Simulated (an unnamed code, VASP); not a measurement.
# RuRh2: VASP beside the unnamed code

```xyz
3
Lattice="2.7012 0.0000 0.0000 0.0000 2.7012 0.0000 0.0000 0.0000 6.1545" Properties=species:S:1:pos:R:3 pbc="T T T"
Ru    0.0000    0.0000    0.0000
Rh    1.3506    1.3506    4.3216
Rh    1.3506    1.3506    1.8330
```

Change from the starting cell: species swapped into the FeSi2 type (P4/mmm, No. 123).

Alike in both runs: functional PBE; k mesh 16 × 16 × 8; occupations gaussian, width 0.1 eV; no spin polarisation.

The unnamed code relaxed the structure, and its values are those at the end. VASP's run is a single point on that final structure, the one shown.

```csv
,VASP,unnamed code
version,VASP 6.6.1,unnamed code
potentials or method,"VASP PAW PBE potentials, release 64 (Ru_pv, Rh_pv)","scalar-relativistic, plane waves, PAW"
plane-wave cutoff (eV),520,420
valence electrons in the cell,44,50
```

```tsv
	VASP	unnamed code	unnamed code less VASP
gap on the k mesh at the Fermi level (eV)	none	none	-
pressure (GPa)	0.0	0.0	-0.01
```

A gap of «none» marks a metal or a gap that the smearing closes. VASP's potentials hold 44 valence electrons a cell and the unnamed code's 50, so a difference there can come from the potentials and not from the codes.

Time and hardware:

- unnamed code: 89 s of wall time on 1 thread of an Arm Neoverse V1, started by `dft run input.yaml --threads 1 --pin off --max-ram 2560MiB --backend cpu --events-out ev --progress --plain --runs-dir out`.

Each time is that of a single run on a host shared with other jobs, which can slow it. The unnamed code's time covers its whole relaxation, of 6 steps. The unnamed code was a development build. These times show the scale of the cost.
